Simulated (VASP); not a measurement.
Here is a VASP 6.6.1 calculation.

File INCAR:

```
ALGO = Fast
EDIFF = 1E-6
ENCUT = 520
GGA = PE
ISIF = 2
ISMEAR = 0
LASPH = T
LCHARG = F
LREAL = F
LWAVE = F
NBANDS = 27
NELM = 60
PREC = Accurate
SIGMA = 0.1
```

The input KPOINTS:

```
k-points
0
Gamma
  12 12 8
```

The input POSCAR:

```
Mn2B2S
1.0
    3.4141899089      0.0000000000      0.0000000000
   -1.7070949545      2.9567751945      0.0000000000
    0.0000000000      0.0000000000      5.3942299439
Mn B S
2 2 1
Direct
    0.3333333333      0.6666666667      0.6772077854
    0.6666666667      0.3333333333      0.3227922146
    0.6666666667      0.3333333333      0.6800935739
    0.3333333333      0.6666666667      0.3199064261
    0.0000000000      0.0000000000      0.0000000000
```

Potentials or basis: VASP PAW PBE potentials, release 64 (Mn_pv, B, S).

The run is started by

```sh
$ cat potpaw_PBE.64/Mn_pv/POTCAR potpaw_PBE.64/B/POTCAR potpaw_PBE.64/S/POTCAR > POTCAR
$ mpirun -np 1 vasp_std > vasp.out
```

Task: Estimate the pressure.

Result: 0.1 GPa.

Task: Predict the band gap on the k mesh.

Result: Zero (bands 19 and 20 overlap by 0.35 eV).

Forces in eV/Å, atoms in the order of the input:
```
Mn   0.000  0.000  0.042
Mn   0.000  0.000 -0.042
B    0.000  0.000  0.014
B    0.000  0.000 -0.014
S    0.000  0.000  0.000
```

Caveat: the run has no spin polarisation. With open d or f shells a metallic result of PBE can be an artefact of self-interaction; +U or a hybrid may open a gap.

The PBE single point behind this (5 atoms in its input) took 9 min of wall time on one MPI rank of virtual AMD Turin. The host was shared with other jobs, which can slow a run.
